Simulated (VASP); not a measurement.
# Re in VASP: notebook

Re is run at these levels: PBE; tasks: single point.

Program: VASP 6.6.1. These are calculated values, not measurements. Logs are shortened: lines on timing, memory, paths and dates and some standing lists are left out, and cuts for length are marked.

**1. The cell of the first run**

The cell holds a slab with vacuum, 4 atoms: a = 2.775 Å, b = 2.775 Å, c = 22.726 Å, α = 90.00°, β = 90.00°, γ = 120.00°.

**2. Single point, PBE**

INCAR

```
  PREC = Accurate
  ENCUT = 520
  EDIFF = 1E-6
  ISMEAR = -1
  SIGMA = 0.05
  LREAL = F
  LASPH = T
  NELM = 120
  ALGO = Normal
  ISIF = 2
  LWAVE = F
  LCHARG = F
  LDIPOL = T
  IDIPOL = 3
  DIPOL = 0.5 0.5 0.500
  GGA = PE
  NBANDS = 22
  GGA_COMPAT = F
  NELMDL = -8
```

KPOINTS

```
regular mesh
0
Gamma
  14 14 1
```

POSCAR

```
Re
1.0
    2.7751003077      0.0000000000      0.0000000000
   -1.3875501538      2.4033073645      0.0000000000
    0.0000000000      0.0000000000     22.7256000000
Re
4
Direct
    0.8333333330      0.1666666670      0.3520268998
    0.1666666670      0.8333333330      0.4506756335
    0.8333333330      0.1666666670      0.5493243665
    0.1666666670      0.8333333330      0.6479731002
```

Potentials or basis: VASP PAW PBE potentials, release 64 (Re).

The run is started by

```console
$ cat potpaw_PBE.64/Re/POTCAR > POTCAR
$ mpirun -np 1 vasp_std > vasp.out
```

OUTCAR:

```text
PREC = Accurate
   ENCUT = 520
   EDIFF = 1E-6
   ISMEAR = -1
   LREAL = F
   LASPH = T
   NELM = 120
   ISIF = 2
   GGA = PE
   NELMDL = -8

 ion  position               nearest neighbor table
   1  0.833  0.167  0.352-   2 2.76   2 2.76   2 2.76
   2  0.167  0.833  0.451-   3 2.76   3 2.76   3 2.76   1 2.76   1 2.76   1 2.76
   3  0.833  0.167  0.549-   2 2.76   2 2.76   2 2.76   4 2.76   4 2.76   4 2.76
   4  0.167  0.833  0.648-   3 2.76   3 2.76   3 2.76

  LATTYP: Found a hexagonal cell.
 ALAT       =     2.7751003077
 C/A-ratio  =     8.1891093943

  Lattice vectors:

 A1 = (   2.7751003077,   0.0000000000,   0.0000000000)
 A2 = (  -1.3875501538,   2.4033073645,   0.0000000000)
 A3 = (   0.0000000000,   0.0000000000,  22.7256000000)

Analysis of symmetry for initial positions (statically):
=====================================================================
 Subroutine PRICEL returns:
 Original cell was already a primitive cell.

 Routine SETGRP: Setting up the symmetry group for a
 hexagonal supercell.

 Subroutine GETGRP returns: Found 12 space group operations
 (whereof  4 operations were pure point group operations)
 out of a pool of 24 trial point group operations.

The static configuration has the point symmetry C_2h.
 The point group associated with its full space group is D_3d.

Analysis of symmetry for dynamics (positions and initial velocities):
=====================================================================
 Subroutine PRICEL returns:
 Original cell was already a primitive cell.

 Routine SETGRP: Setting up the symmetry group for a
 hexagonal supercell.

 Subroutine GETGRP returns: Found 12 space group operations
 (whereof  4 operations were pure point group operations)
 out of a pool of 24 trial point group operations.

The dynamic configuration has the point symmetry C_2h.
 The point group associated with its full space group is D_3d.

 Subroutine INISYM returns: Found 12 space group operations
 (whereof  4 operations are pure point group operations),
 and found     1 'primitive' translations

----------------------------------------------------------------------------------------

                                     Primitive cell

  volume of cell :     151.5665

  direct lattice vectors                    reciprocal lattice vectors
     2.775100308  0.000000000  0.000000000     0.360347335  0.208046631  0.000000000
    -1.387550154  2.403307364  0.000000000     0.000000000  0.416093262  0.000000000
     0.000000000  0.000000000 22.725600000     0.000000000  0.000000000  0.044003239

  length of vectors
     2.775100308  2.775100308 22.725600000     0.416093262  0.416093262  0.044003239

  position of ions in fractional coordinates (direct lattice)
     0.833333333  0.166666667  0.352026900
     0.166666667  0.833333333  0.450675633
     0.833333333  0.166666667  0.549324367
     0.166666667  0.833333333  0.647973100

  ion indices of the primitive-cell ions
   primitive index   ion index
                 1           1
                 2           2
                 3           3
                 4           4

----------------------------------------------------------------------------------------

 KPOINTS: regular mesh

Automatic generation of k-mesh.
 Grid dimensions read from file:
 generate k-points for:   14   14    1

 Generating k-lattice:

  Cartesian coordinates                     Fractional coordinates (reciprocal lattice)
     0.025739095  0.014860474  0.000000000     0.071428571  0.000000000  0.000000000
     0.000000000  0.029720947  0.000000000     0.000000000  0.071428571  0.000000000
     0.000000000  0.000000000  0.044003239     0.000000000  0.000000000  1.000000000

  Length of vectors
     0.029720947  0.029720947  0.044003239

  Shift w.r.t. Gamma in fractional coordinates (k-lattice)
     0.000000000  0.000000000  0.000000000

 Subroutine IBZKPT returns following result:
 ===========================================

 Found     24 irreducible k-points:

 Following reciprocal coordinates:
            Coordinates               Weight
  0.000000  0.000000  0.000000      1.000000
  0.071429  0.000000  0.000000      6.000000
  0.142857  0.000000  0.000000      6.000000
  0.214286  0.000000  0.000000      6.000000
  0.285714  0.000000  0.000000      6.000000
  0.357143  0.000000  0.000000      6.000000
[... 16 lines left out ...]
  0.285714  0.285714  0.000000      6.000000
  0.357143  0.285714  0.000000      6.000000
   k-points           NKPTS =     24   k-points in BZ     NKDIM =     24   number of bands    NBANDS=     22
   number of dos      NEDOS =    301   number of ions     NIONS =      4
   total plane-waves  NPLWV = 103680
   dimension x,y,z NGX =    24 NGY =   24 NGZ =  180
   dimension x,y,z NGXF=    48 NGYF=   48 NGZF=  360
   ions per type =               4
   NGX,Y,Z   is equivalent  to a cutoff of  14.38, 14.38, 13.17 a.u.
   NGXF,Y,Z  is equivalent  to a cutoff of  28.76, 28.76, 26.34 a.u.
 SYSTEM =  unknown system
   PREC   = accura    normal or accurate (medium, high low for compatibility)
   ISTART =      0    job   : 0-new  1-cont  2-samecut
   ICHARG =      2    charge: 1-file 2-atom 10-const
   ISPIN  =      1    spin polarized calculation?
   LNONCOLLINEAR =      F non collinear calculations
   LSORBIT =      F    spin-orbit coupling
   LASPH  =      T    aspherical Exc in radial PAW
   ENCUT  =  520.0 eV  38.22 Ry    6.18 a.u.   5.16  5.16 42.25*2*pi/ulx,y,z
   NELM   =    120;   NELMIN=  2; NELMDL= -8     # of ELM steps
   EDIFF  = 0.1E-05   stopping-criterion for ELM
   LREAL  =      F    real-space projection
   EDIFFG = 0.1E-04   stopping-criterion for IOM
   NSW    =      0    number of steps for IOM
   IBRION =     -1    ionic relax: 0-MD 1-quasi-New 2-CG
   NFREE  =      0    steps in history (QN), initial steepest desc. (CG)
   ISIF   =      2    stress and relaxation
   ISYM   =      2    0-nonsym 1-usesym 2-fastsym
   POTIM  = 0.5000    time-step for ionic-motion
   TEBEG  =    0.0;   TEEND  =   0.0 temperature during run
   PSTRESS=    0.0 pullay stress
   NELECT =      28.0000    total number of electrons
   NUPDOWN=      -1.0000    fix difference up-down
   EMIN   =  10.00;   EMAX   =-10.00  energy-range for DOS
   EFERMI =   0.00;   METHOD = LEGACY
   ISMEAR =    -1;   SIGMA  =   0.05  broadening in eV -4-tet -1-fermi 0-gaus
   EFERMI_NEDOS =   21; number of points for ismear=-14 and -15
   IALGO  =     38    algorithm
   IMIX   =      4    mixing-type and parameters
     AMIX     =   0.40;   BMIX     =  1.00
     AMIX_MAG =   1.60;   BMIX_MAG =  1.00
  volume/ion in A,a.u.               =      37.89       255.71
  Fermi-wavevector in a.u.,A,eV,Ry     =   0.932380  1.761943 11.827992  0.869333
  Thomas-Fermi vector in A             =   2.058972
   LORBIT       =      0    0 simple, 1 ext, 2 COOP (PROOUT), +10 PAW based schemes
   GGA     = PE    functional components
   LHFCALC =     F    Hartree Fock is set to
   AEXX    =    0.0000 exact exchange contribution
   IVDW    =     0    specifies the selected vdW correction
   LEPSILON=     F    determine dielectric tensor
   LRPA    =     F    only Hartree local field effects (RPA)
 non-spin polarized calculation
  energy-cutoff  :      520.00
  volume of cell :      151.57
 maximum number of plane-waves:      4119
 NGX is ok and might be reduce to    24

 dipolmoment           0.000000      0.000000      0.000000 electrons x Angstroem

 number of electron      27.9999999 magnetization

 dipolmoment           0.000000      0.000000     -0.000000 electrons x Angstroem

 Free energy of the ion-electron system (eV)
  ---------------------------------------------------
  ext. energy  EPLUGINS =         0.00000000
  ---------------------------------------------------
  free energy    TOTEN  =       -47.34044045 eV

  energy without entropy =      -47.30490595  energy(sigma->0) =      -47.32267320

 E-fermi :   0.0577     XC(G=0):  -6.3609

 val. band max:        0.0159478652   @ k =   0.4286   0.1429   0.0000
 cond. band min:       0.0613275248   @ k =   0.1429   0.0714   0.0000
 fundamental gap:      0.0453796595
 Fermi energy:         0.0576846992

 k-point     1 :       0.0000    0.0000    0.0000
  band No.  band energies     occupation
      1      -9.1609      2.00000
      2      -7.7685      2.00000
      3      -6.5391      2.00000
      4      -6.3551      2.00000
      5      -2.0676      2.00000
      6      -1.8520      2.00000
[... 14 lines left out ...]
     21       1.9083      0.00000
     22       2.8509      0.00000

 k-point     2 :       0.0714    0.0000    0.0000
  band No.  band energies     occupation
      1      -8.9604      2.00000
      2      -7.5719      2.00000
      3      -6.3274      2.00000
      4      -6.1526      2.00000
      5      -2.1380      2.00000
      6      -2.1229      2.00000
[... 14 lines left out ...]
     21       1.9443      0.00000
     22       2.8671      0.00000

 k-point     3 :       0.1429    0.0000    0.0000
  band No.  band energies     occupation
      1      -8.3927      2.00000
      2      -7.0318      2.00000
      3      -5.7482      2.00000
      4      -5.6061      2.00000
      5      -2.7235      2.00000
      6      -2.4251      2.00000
[... 14 lines left out ...]
     21       2.0723      0.00000
     22       2.8136      0.00000
[... 476 lines left out ...]
 k-point    23 :       0.2857    0.2857    0.0000
  band No.  band energies     occupation
      1      -4.7747      2.00000
      2      -4.4981      2.00000
      3      -4.3449      2.00000
      4      -3.6848      2.00000
      5      -3.4569      2.00000
      6      -3.3894      2.00000
[... 14 lines left out ...]
     21       6.5573      0.00000
     22       7.0500      0.00000

 k-point    24 :       0.3571    0.2857    0.0000
  band No.  band energies     occupation
      1      -4.7197      2.00000
      2      -4.3911      2.00000
      3      -4.0871      2.00000
      4      -3.6277      2.00000
      5      -3.6086      2.00000
      6      -3.3243      2.00000
[... 14 lines left out ...]
     21       6.9173      0.00000
     22       6.9203      0.00000

------------------------ aborting loop because EDIFF is reached ----------------------------------------

 vacuum level on the upper side and lower side of the slab       (xc-potential included)        -0.407        -0.407

  FORCE on cell =-STRESS in cart. coord.  units (eV):
  Direction    XX          YY          ZZ          XY          YZ          ZX
  --------------------------------------------------------------------------------------
  -------------------------------------------------------------------------------------
  Total       -4.9739923     -4.9739923     -5.7196869     -0.0000000     -0.0000000      0.0000000
  in kB      -52.5790006    -52.5790005    -60.4615780     -0.0000000     -0.0000000      0.0000000
  external PRESSURE =     -55.2065264 kB  Pullay stress =       0.0000000 kB

 VOLUME and BASIS-vectors are now :
 -----------------------------------------------------------------------------
  energy-cutoff  :      520.00
  volume of cell :      151.57
      direct lattice vectors                 reciprocal lattice vectors
     2.775100308  0.000000000  0.000000000     0.360347335  0.208046631  0.000000000
    -1.387550154  2.403307364  0.000000000     0.000000000  0.416093262  0.000000000
     0.000000000  0.000000000 22.725600000     0.000000000  0.000000000  0.044003239

 POSITION                                       TOTAL-FORCE (eV/Angst)
 -----------------------------------------------------------------------------------
      2.08133      0.40055      8.00002         0.000000     -0.000000      1.371133
     -0.69378      2.00276     10.24187        -0.000000     -0.000000     -1.586767
      2.08133      0.40055     12.48373         0.000000     -0.000000      1.586767
     -0.69378      2.00276     14.72558        -0.000000      0.000000     -1.371133
 -----------------------------------------------------------------------------------
    total drift:                               -0.000000      0.000000     -0.000000

  FREE ENERGIE OF THE ION-ELECTRON SYSTEM (eV)
  ---------------------------------------------------
  free  energy   TOTEN  =       -47.3404404460 eV

  energy  without entropy=      -47.3049059541  energy(sigma->0) =      -47.32267320

 vacuum level on the upper side and lower side of the slab         4.743         4.743
```

It took 4.4 min on 1 thread of Intel Xeon 8481C, shared host; peak memory 0.32 GiB.

Results:

| Quantity | Value |
| --- | --- |
| Free energy | -47.3404 eV |
| Largest force | 1.587 eV/Å |
| Band gap on the k mesh | zero (bands 14 and 15 overlap by 2.46 eV) |

Forces on the atoms (eV/Å):
```
Re   0.000  0.000  1.371
Re   0.000  0.000 -1.587
Re   0.000  0.000  1.587
Re   0.000  0.000 -1.371
```

Levels at points of the mesh, in eV from the Fermi level:
| k point | band 11 | band 12 | band 13 | band 14 | band 15 | band 16 | band 17 | band 18 |
| --- | --- | --- | --- | --- | --- | --- | --- | --- |
| (0.00, 0.00, 0.00) | -1.51 | -1.04 | -1.04 | -0.83 | -0.83 | -0.34 | 0.57 | 0.76 |
| (0.50, 0.00, 0.00) | -0.59 | -0.16 | 0.76 | 1.63 | 1.98 | 2.43 | 3.40 | 3.69 |

Caveat: spin-orbit coupling is left out, which moves the levels of the heavy elements.

**3. Single point, PBE**

This run uses another cell than the first one.

INCAR

```
SYSTEM = Re
PREC     = Accurate       ! precision mode
ENCUT    = 520            ! plane-wave cutoff, eV
EDIFF    = 1E-6           ! SCF threshold, eV
ISMEAR   = -1             ! smearing method
SIGMA    = 0.05           ! smearing width, eV
LREAL    = .False.        ! projectors in reciprocal space
LASPH    = .True.         ! aspherical terms in the spheres
NELM     = 120            ! most SCF steps
ALGO     = Normal         ! electronic algorithm
ISIF     = 2              ! what is computed and relaxed
LWAVE    = .False.        ! write WAVECAR
LCHARG   = .True.         ! write CHGCAR
LDIPOL   = .True.       
IDIPOL   = 3            
DIPOL    = 0.5 0.5 0.500
GGA      = PE             ! functional
LELF     = .True.         ! ELF
LVHAR    = .True.       
LVACPOTAV= .True.       
NBANDS   = 22             ! bands
GGA_COMPAT= .False.      
NELMDL   = -8
```

KPOINTS

```
regular mesh
0
Gamma
  14 14 1
  0 0 0
```

POSCAR

```
Re
1.0
    2.7751003077      0.0000000000      0.0000000000
   -1.3875501538      2.4033073645      0.0000000000
    0.0000000000      0.0000000000     19.5354000000
Re
4
Direct
    0.8333333333      0.1666666667      0.3327298624
    0.1666666667      0.8333333333      0.4401123364
    0.8333333333      0.1666666667      0.5598876643
    0.1666666667      0.8333333333      0.6672701376
```

Potentials or basis: VASP PAW PBE potentials, release 64 (Re).

The run is started by

```console
$ cat potpaw_PBE.64/Re/POTCAR > POTCAR
$ mpirun -np 1 vasp_std > vasp.out
```

Wall time 3.5 min (1 thread of Intel Xeon 8481C, shared host); peak memory 0.29 GiB.

Results (log left out):

| Quantity | Value |
| --- | --- |
| Free energy | -47.5894 eV |
| Largest force | 0.074 eV/Å |
| Band gap on the k mesh | zero (bands 14 and 15 overlap by 2.96 eV) |

Forces in eV/Å, atoms in the order of the input:
```
Re   0.000  0.000  0.069
Re   0.000  0.000 -0.074
Re   0.000  0.000  0.074
Re   0.000  0.000 -0.069
```

Levels at points of the mesh, in eV from the Fermi level:
```
           k point  band 12  band 13  band 14  band 15  band 16  band 17
(0.00, 0.00, 0.00)    -1.16    -1.16    -0.93    -0.93    -0.07     0.93
(0.50, 0.00, 0.00)    -0.38     0.88     2.03     2.09     2.70     3.71
```

Caveat: spin-orbit coupling is left out, which moves the levels of the heavy elements.

The gap in the log of VASP goes by the Fermi energy; the results here count the filled bands.